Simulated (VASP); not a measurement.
# Li2S (P1) in VASP: notebook, part 2 of 2

VASP 6.6.1. Earlier steps stand in the parts before.

## Step 4: Single point, PBE

INCAR

```
PREC = Accurate ; ENCUT = 750
EDIFF = 1E-6 ; ISMEAR = 0
SIGMA = 0.01 ; LREAL = False
LASPH = True ; NELM = 120
ALGO = Normal ; ISIF = 2
LWAVE = False ; LCHARG = False
GGA = PE ; NBANDS = 13
GGA_COMPAT = False
```

KPOINTS

```
Automatic mesh
0
Gamma
  4 4 4
```

POSCAR

```
Li2S
1.0
    0.0006900000      2.8385200000      2.8748800000
    2.8289000000     -0.0325400000      2.9081100000
    2.8066300000      2.8494700000     -0.0102600000
Li S
2 1
Direct
    0.2153575346      0.2731594523      0.2560058205
    0.7345200000      0.7468200000      0.7911200000
    0.0220700000      0.0121600000      0.0014900000
```

Potentials or basis: VASP PAW PBE potentials, release 64 (Li_sv, S).

Started as:

```bash
$ cat potpaw_PBE.64/Li_sv/POTCAR potpaw_PBE.64/S/POTCAR > POTCAR
$ mpirun -np 1 vasp_std > vasp.out
```

OUTCAR:

```text
PREC = Accurate
   ENCUT = 750
   EDIFF = 1E-6
   ISMEAR = 0
   LREAL = False
   LASPH = True
   NELM = 120
   ISIF = 2
   GGA = PE

 ion  position               nearest neighbor table
   1  0.215  0.273  0.256-   3 2.33   3 2.47   3 2.47   3 2.65
   2  0.735  0.747  0.791-   3 2.34   3 2.45   3 2.52   3 2.61
   3  0.022  0.012  0.001-   1 2.33   2 2.34   2 2.45   1 2.47   1 2.47   2 2.52   2 2.61   1 2.65

  Warning from LATTYP: Got some problem with cell dimensions!
  Tried to take original basis but could not verify dimensions!
  LATTYP: Found a triclinic cell.
 ALAT       =     3.9995945426
 B/A-ratio  =     1.4088748542
 C/A-ratio  =     1.0101188280
 COS(alpha) =     0.0003795389
 COS(beta)  =     0.4988492476
 COS(gamma) =     0.6989775083

  Lattice vectors:

 A1 = (  -2.8066300000,  -2.8494700000,   0.0102600000)
 A2 = (  -5.6348400000,   0.0215900000,  -0.0229700000)
 A3 = (  -0.0006900000,  -2.8385200000,  -2.8748800000)

Analysis of symmetry for initial positions (statically):
=====================================================================
 Subroutine PRICEL returns:
 Original cell was already a primitive cell.

[... 180 lines left out ...]
      1     -42.7903      2.00000
      2     -42.7467      2.00000
      3      -9.5860      2.00000
      4       1.2654      2.00000
      5       1.3731      2.00000
      6       1.5222      2.00000
      7       5.6029      0.00000
      8       7.5283      0.00000
      9       7.7364      0.00000
     10       7.8650      0.00000
     11      12.2074      0.00000
     12      12.6923      0.00000
     13      13.4740      0.00000
[... 354 lines left out ...]
  band No.  band energies     occupation
      1     -42.7727      2.00000
      2     -42.7626      2.00000
      3      -9.1213      2.00000
      4      -0.9651      2.00000
      5       0.0488      2.00000
      6       0.5795      2.00000
      7       6.3644      0.00000
      8       9.0073      0.00000
      9       9.5156      0.00000
     10      10.1645      0.00000
     11      12.3792      0.00000
     12      13.7870      0.00000
     13      14.6453      0.00000

 [... further k-points ...]
[... 5 lines left out ...]
  --------------------------------------------------------------------------------------
  -------------------------------------------------------------------------------------
  Total        0.3749803      0.1575607     -0.2211806      0.0368608      0.3236813     -0.0114880
  in kB       12.8699514      5.4077459     -7.5912882      1.2651252     11.1092831     -0.3942861
  external PRESSURE =       3.5621364 kB  Pullay stress =       0.0000000 kB

 VOLUME and BASIS-vectors are now :
 -----------------------------------------------------------------------------
  energy-cutoff  :      750.00
  volume of cell :       46.68
      direct lattice vectors                 reciprocal lattice vectors
     0.000690000  2.838520000  2.874880000    -0.177506911  0.175467010  0.174635415
     2.828900000 -0.032540000  2.908110000     0.176109544 -0.172847504  0.170619149
     2.806630000  2.849470000 -0.010260000     0.178835896  0.174175873 -0.172015909

 POSITION                                       TOTAL-FORCE (eV/Angst)
 -----------------------------------------------------------------------------------
      1.49140      1.33189      1.41088         0.079132      0.385254      0.217580
      4.33357      4.31492      4.27537        -0.169904     -0.057231      0.290612
      0.03860      0.06650      0.09880         0.090772     -0.328023     -0.508192
 -----------------------------------------------------------------------------------
    total drift:                                0.000099     -0.000229      0.000228

  FREE ENERGIE OF THE ION-ELECTRON SYSTEM (eV)
  ---------------------------------------------------
  free  energy   TOTEN  =       -11.9111456706 eV

  energy  without entropy=      -11.9111456706  energy(sigma->0) =      -11.91114567
```

OSZICAR:

```text
N       E                     dE             d eps       ncg     rms          rms(c)
DAV:   1     0.564805901825E+02    0.56481E+02   -0.64213E+03   936   0.115E+03
DAV:   2    -0.401895133658E+01   -0.60500E+02   -0.57088E+02  1124   0.231E+02
DAV:   3    -0.120346242226E+02   -0.80157E+01   -0.79666E+01  1778   0.531E+01
DAV:   4    -0.122316165749E+02   -0.19699E+00   -0.19687E+00  1242   0.116E+01
DAV:   5    -0.122386206468E+02   -0.70041E-02   -0.70037E-02  1496   0.162E+00    0.388E+00
DAV:   6    -0.119176209016E+02    0.32100E+00   -0.55440E-01  1138   0.298E+00    0.290E+00
DAV:   7    -0.119002615743E+02    0.17359E-01   -0.15052E-01  1423   0.174E+00    0.186E+00
DAV:   8    -0.119116646001E+02   -0.11403E-01   -0.28499E-02  1202   0.962E-01    0.853E-01
DAV:   9    -0.119107843008E+02    0.88030E-03   -0.12870E-03  1289   0.197E-01    0.390E-01
DAV:  10    -0.119111484599E+02   -0.36416E-03   -0.11111E-03  1086   0.161E-01    0.170E-01
DAV:  11    -0.119111399445E+02    0.85155E-05   -0.93445E-05  1368   0.557E-02    0.193E-02
DAV:  12    -0.119111430692E+02   -0.31248E-05   -0.34058E-06  1206   0.127E-02    0.671E-03
DAV:  13    -0.119111456593E+02   -0.25901E-05   -0.35071E-06  1146   0.948E-03    0.127E-02
DAV:  14    -0.119111456706E+02   -0.11239E-07   -0.43338E-07  1114   0.300E-03
   1 F= -.11911146E+02 E0= -.11911146E+02  d E =-.318586E-46
```

stdout:

```text
POSCAR found type information on POSCAR LiS
 POSCAR found :  2 types and       3 ions
 scaLAPACK will be used
 LDA part: xc-table for (Slater+PW92), standard interpolation
 POSCAR, INCAR and KPOINTS ok, starting setup
 FFT: planning ... GRIDC
 FFT: planning ... GRID_SOFT
 FFT: planning ... GRID
 WAVECAR not read
 entering main loop
```

Run time: 66 s. Hardware: 1 thread of Intel Xeon 8259CL, shared host; peak memory 0.21 GiB.

Results:

| Quantity | Value |
| --- | --- |
| Free energy | -11.9111 eV |
| Pressure | 0.4 GPa |
| Largest force | 0.612 eV/Å |
| Band gap on the k mesh | 3.20 eV, indirect (least direct gap 4.08 eV) |

Forces on the atoms (eV/Å):
```
Li   0.079  0.385  0.218
Li  -0.170 -0.057  0.291
S    0.091 -0.328 -0.508
```

Levels at points of the mesh, in eV from the valence-band top:
| k point | band 3 | band 4 | band 5 | band 6 | band 7 | band 8 | band 9 | band 10 |
| --- | --- | --- | --- | --- | --- | --- | --- | --- |
| (0.00, 0.00, 0.00) | -11.11 | -0.26 | -0.15 | 0.00 | 4.08 | 6.01 | 6.21 | 6.34 |
| (0.50, 0.00, 0.00) | -10.67 | -2.94 | -0.78 | -0.52 | 5.89 | 6.15 | 6.67 | 8.18 |
| (0.00, 0.50, 0.00) | -10.72 | -2.96 | -0.68 | -0.43 | 5.84 | 6.53 | 6.82 | 8.25 |
| (0.50, 0.50, 0.00) | -10.58 | -2.31 | -1.49 | -1.41 | 3.35 | 6.96 | 10.78 | 11.08 |
| (0.00, 0.00, 0.50) | -10.67 | -2.93 | -0.74 | -0.56 | 5.92 | 6.28 | 6.48 | 8.15 |
| (0.50, 0.00, 0.50) | -10.57 | -2.26 | -1.62 | -1.37 | 3.27 | 6.85 | 10.69 | 11.31 |
| (0.00, 0.50, 0.50) | -10.55 | -2.21 | -1.60 | -1.51 | 3.20 | 6.72 | 10.79 | 11.23 |
| (0.50, 0.50, 0.50) | -10.69 | -2.96 | -0.72 | -0.51 | 5.80 | 6.41 | 6.74 | 8.26 |

Caveat: the k points lie up to 0.48 Å⁻¹ apart.

## Step 5: Single point, PBE

INCAR

```
SYSTEM = Li2S
PREC = Accurate ; ENCUT = 750
EDIFF = 1E-6 ; ISMEAR = 0
SIGMA = 0.01 ; LREAL = .False.
LASPH = .True. ; NELM = 120
ALGO = Normal ; ISIF = 2
LWAVE = .False. ; LCHARG = .True.
GGA = PE ; LELF = .True.
LVHAR = .True. ; NBANDS = 13
GGA_COMPAT = .False.
```

KPOINTS

```
regular mesh
0
Gamma
  4 4 4
  0 0 0
```

POSCAR: that of step 4 with these lines changed.

```diff
@@ -8,3 +8,3 @@
 Direct
-    0.2153575346      0.2731594523      0.2560058205
+    0.2109198618      0.2775621909      0.2604767179
     0.7345200000      0.7468200000      0.7911200000
```

Potentials or basis: VASP PAW PBE potentials, release 64 (Li_sv, S).

Started as:

```bash
$ cat potpaw_PBE.64/Li_sv/POTCAR potpaw_PBE.64/S/POTCAR > POTCAR
$ mpirun -np 1 vasp_std > vasp.out
```

OUTCAR:

```text
SYSTEM = Li2S
   PREC = Accurate
   ENCUT = 750
   EDIFF = 1E-6
   ISMEAR = 0
   LREAL = .False.
   LASPH = .True.
   NELM = 120
   ISIF = 2
   GGA = PE

 ion  position               nearest neighbor table
   1  0.211  0.278  0.260-   3 2.35   3 2.45   3 2.46   3 2.66
   2  0.735  0.747  0.791-   3 2.34   3 2.45   3 2.52   3 2.61
   3  0.022  0.012  0.001-   2 2.34   1 2.35   2 2.45   1 2.45   1 2.46   2 2.52   2 2.61   1 2.66

  Warning from LATTYP: Got some problem with cell dimensions!
  Tried to take original basis but could not verify dimensions!
  LATTYP: Found a triclinic cell.
 ALAT       =     3.9995945426
 B/A-ratio  =     1.4088748542
[... 577 lines left out ...]

 [... further k-points ...]
[... 5 lines left out ...]
  --------------------------------------------------------------------------------------
  -------------------------------------------------------------------------------------
  Total        0.3649160      0.1569102     -0.2239450      0.0246615      0.2947239     -0.0370188
  in kB       12.5245273      5.3854195     -7.6861672      0.8464235     10.1154154     -1.2705486
  external PRESSURE =       3.4079265 kB  Pullay stress =       0.0000000 kB

 VOLUME and BASIS-vectors are now :
 -----------------------------------------------------------------------------
  energy-cutoff  :      750.00
  volume of cell :       46.68
      direct lattice vectors                 reciprocal lattice vectors
     0.000690000  2.838520000  2.874880000    -0.177506911  0.175467010  0.174635415
     2.828900000 -0.032540000  2.908110000     0.176109544 -0.172847504  0.170619149
     2.806630000  2.849470000 -0.010260000     0.178835896  0.174175873 -0.172015909

 POSITION                                       TOTAL-FORCE (eV/Angst)
 -----------------------------------------------------------------------------------
      1.51640      1.33189      1.41088         0.005229      0.363897      0.195385
      4.33357      4.31492      4.27537        -0.145848     -0.057549      0.291485
      0.03860      0.06650      0.09880         0.140619     -0.306349     -0.486870
 -----------------------------------------------------------------------------------
    total drift:                                0.000150     -0.000128      0.000113

  FREE ENERGIE OF THE ION-ELECTRON SYSTEM (eV)
  ---------------------------------------------------
  free  energy   TOTEN  =       -11.9122006219 eV

  energy  without entropy=      -11.9122006219  energy(sigma->0) =      -11.91220062
```

OSZICAR:

```text
N       E                     dE             d eps       ncg     rms          rms(c)
DAV:   1     0.564874972491E+02    0.56487E+02   -0.64203E+03   936   0.115E+03
DAV:   2    -0.401230957470E+01   -0.60500E+02   -0.57086E+02  1124   0.231E+02
DAV:   3    -0.120351909506E+02   -0.80229E+01   -0.79737E+01  1778   0.531E+01
DAV:   4    -0.122320314154E+02   -0.19684E+00   -0.19672E+00  1257   0.116E+01
DAV:   5    -0.122389518006E+02   -0.69204E-02   -0.69200E-02  1501   0.161E+00    0.388E+00
DAV:   6    -0.119185535579E+02    0.32040E+00   -0.55382E-01  1153   0.297E+00    0.290E+00
DAV:   7    -0.119013068343E+02    0.17247E-01   -0.15030E-01  1405   0.174E+00    0.186E+00
DAV:   8    -0.119127153013E+02   -0.11408E-01   -0.28497E-02  1210   0.962E-01    0.849E-01
DAV:   9    -0.119118454041E+02    0.86990E-03   -0.12488E-03  1307   0.194E-01    0.394E-01
DAV:  10    -0.119122046382E+02   -0.35923E-03   -0.11300E-03  1086   0.162E-01    0.174E-01
DAV:  11    -0.119121948990E+02    0.97392E-05   -0.95235E-05  1376   0.562E-02    0.201E-02
DAV:  12    -0.119121979618E+02   -0.30628E-05   -0.33654E-06  1201   0.127E-02    0.670E-03
DAV:  13    -0.119122006176E+02   -0.26558E-05   -0.35970E-06  1131   0.967E-03    0.130E-02
DAV:  14    -0.119122006219E+02   -0.42130E-08   -0.44137E-07  1119   0.310E-03
   1 F= -.11912201E+02 E0= -.11912201E+02  d E =-.552904E-45
```

stdout:

```text
POSCAR found type information on POSCAR LiS
 POSCAR found :  2 types and       3 ions
 scaLAPACK will be used
 LDA part: xc-table for (Slater+PW92), standard interpolation
 POSCAR, INCAR and KPOINTS ok, starting setup
 FFT: planning ... GRIDC
 FFT: planning ... GRID_SOFT
 FFT: planning ... GRID
 WAVECAR not read
 entering main loop
```

It took 69 s on 1 thread of Intel Xeon 8259CL, shared host; peak memory 0.21 GiB.

Results:

| Item | Value |
| --- | --- |
| Free energy | -11.9122 eV |
| Pressure | 0.3 GPa |
| Largest force | 0.592 eV/Å |
| Band gap on the k mesh | 3.21 eV, indirect (least direct gap 4.09 eV) |

Forces on the atoms (eV/Å):
```
Li   0.005  0.364  0.195
Li  -0.146 -0.058  0.291
S    0.141 -0.306 -0.487
```

Stress tensor (GPa, compression positive):
```
 1.25  0.08 -0.13
 0.08  0.54  1.01
-0.13  1.01 -0.77
```

Caveat: the k points lie up to 0.48 Å⁻¹ apart.

## Step 6: Single point, PBE

INCAR

```
  PREC = Accurate
  ENCUT = 750
  EDIFF = 1E-6
  ISMEAR = 0
  SIGMA = 0.01
  LREAL = False
  LASPH = True
  NELM = 120
  ALGO = Normal
  ISIF = 2
  LWAVE = False
  LCHARG = False
  GGA = PE
  NBANDS = 13
  GGA_COMPAT = False
```

KPOINTS

```
Automatic mesh
0
Gamma
  4 4 4
```

POSCAR: that of step 5 with these lines changed.

```diff
@@ -8,3 +8,3 @@
 Direct
-    0.2109198618      0.2775621909      0.2604767179
+    0.2180201382      0.2705178091      0.2533232821
     0.7345200000      0.7468200000      0.7911200000
```

Potentials or basis: VASP PAW PBE potentials, release 64 (Li_sv, S).

Started as:

```bash
$ cat potpaw_PBE.64/Li_sv/POTCAR potpaw_PBE.64/S/POTCAR > POTCAR
$ mpirun -np 1 vasp_std > vasp.out
```

Wall time 66 s (1 thread of Intel Xeon 8259CL, shared host); peak memory 0.21 GiB.

Results (log left out):

```
Free energy            : -11.9096 eV
Pressure               : 0.4 GPa
Largest force          : 0.626 eV/Å
Band gap on the k mesh : 3.19 eV, indirect (least direct gap 4.08 eV)
```

Forces on the atoms (eV/Å):
```
Li   0.124  0.399  0.231
Li  -0.184 -0.057  0.290
S    0.061 -0.342 -0.522
```

Stress tensor (GPa, compression positive):
```
 1.32  0.15  0.02
 0.15  0.55  1.17
 0.02  1.17 -0.75
```

Levels at points of the mesh, in eV from the valence-band top:
```csv
k point,band 2,band 3,band 4,band 5,band 6,band 7,band 8,band 9,band 10,band 11
"(0.00, 0.00, 0.00)",-44.27,-11.11,-0.26,-0.16,0.00,4.08,6.00,6.22,6.33,10.68
"(0.50, 0.00, 0.00)",-44.29,-10.68,-2.94,-0.78,-0.53,5.88,6.14,6.69,8.18,12.56
"(0.00, 0.50, 0.00)",-44.29,-10.72,-2.97,-0.70,-0.43,5.84,6.50,6.81,8.24,12.06
"(0.50, 0.50, 0.00)",-44.28,-10.59,-2.32,-1.50,-1.41,3.35,6.96,10.77,11.07,11.45
"(0.00, 0.00, 0.50)",-44.29,-10.67,-2.94,-0.75,-0.57,5.92,6.27,6.45,8.14,12.50
"(0.50, 0.00, 0.50)",-44.29,-10.57,-2.27,-1.63,-1.37,3.27,6.85,10.67,11.30,11.43
"(0.00, 0.50, 0.50)",-44.29,-10.55,-2.21,-1.59,-1.52,3.19,6.72,10.78,11.23,11.50
"(0.50, 0.50, 0.50)",-44.29,-10.70,-2.96,-0.72,-0.52,5.80,6.41,6.75,8.26,12.19
```

Caveat: the k points lie up to 0.48 Å⁻¹ apart. A k mesh can miss the band edges.
